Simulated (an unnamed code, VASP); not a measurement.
## TiAl2 in VASP and in the unnamed code

```xyz
12
Lattice="-3.9007 0.0000 0.0000 0.0000 0.0000 -3.9724 0.0000 -13.5526 0.0000" Properties=species:S:1:pos:R:3 pbc="T T T"
Ti    0.0000   -4.8960    0.0000
Ti   -1.9503  -10.9223    0.0000
Ti    0.0000   -1.1303    0.0000
Ti   -1.9503   -7.1566    0.0000
Al   -3.9007   -9.0394    0.0000
Al   -1.9503   -3.0131    0.0000
Al    0.0000   -6.9555   -1.9862
Al   -1.9503   -0.9292   -1.9862
Al    0.0000  -11.1233   -1.9862
Al   -1.9503   -5.0971   -1.9862
Al    0.0000   -3.0131   -1.9862
Al   -1.9503   -9.0394   -1.9862
```

Alike in both runs: task single point; functional PBEsol; k mesh 12 × 12 × 4; occupations gaussian, width 0.15 eV; no spin polarisation.

|  | VASP | unnamed code |
| --- | --- | --- |
| version | VASP 6.6.1 | unnamed code |
| potentials or method | VASP PAW PBE potentials, release 64 (Ti_sv, Al) | scalar-relativistic, plane waves, PAW |
| plane-wave cutoff (eV) | 520 | 420 |
| valence electrons in the cell | 72 | 72 |

VASP gave:

* gap on the k mesh at the Fermi level (eV): none
* pressure (GPa): -3.2
* traceless stress, the component that is largest in VASP (GPa): -1.05
* rms of the force components (eV/Å): 0.172

Problem. Which values does the unnamed code return?

Solution. gap on the k mesh at the Fermi level (eV): none; pressure (GPa): -3.1; traceless stress, the component that is largest in VASP (GPa): -1.01; rms of the force components (eV/Å): 0.171.

VASP's potentials were made for PBE, not for PBEsol. Atom by atom the forces differ by 0.003 eV/Å (rms over components). A gap of «none» marks a metal or a gap that the smearing closes. The functional is the same, so the differences come from potentials, cutoffs and numerics.

Cost of the runs:

|  | VASP | unnamed code |
| --- | --- | --- |
| wall time | not given | 37 s |
| run on | 1 core | 2 threads |
| processor | virtual AMD Turin | Arm Neoverse V2 |
| launch command | `mpirun -np 1 vasp_std > vasp.out` | `dft run input.yaml --threads 2 --pin off --max-ram 5120MiB --backend cpu --events-out ev --progress --plain --runs-dir out` |

Each time is that of a single run on a shared host, so it is rough. A run may also have computed things that aren't shown. The unnamed code was a development build.
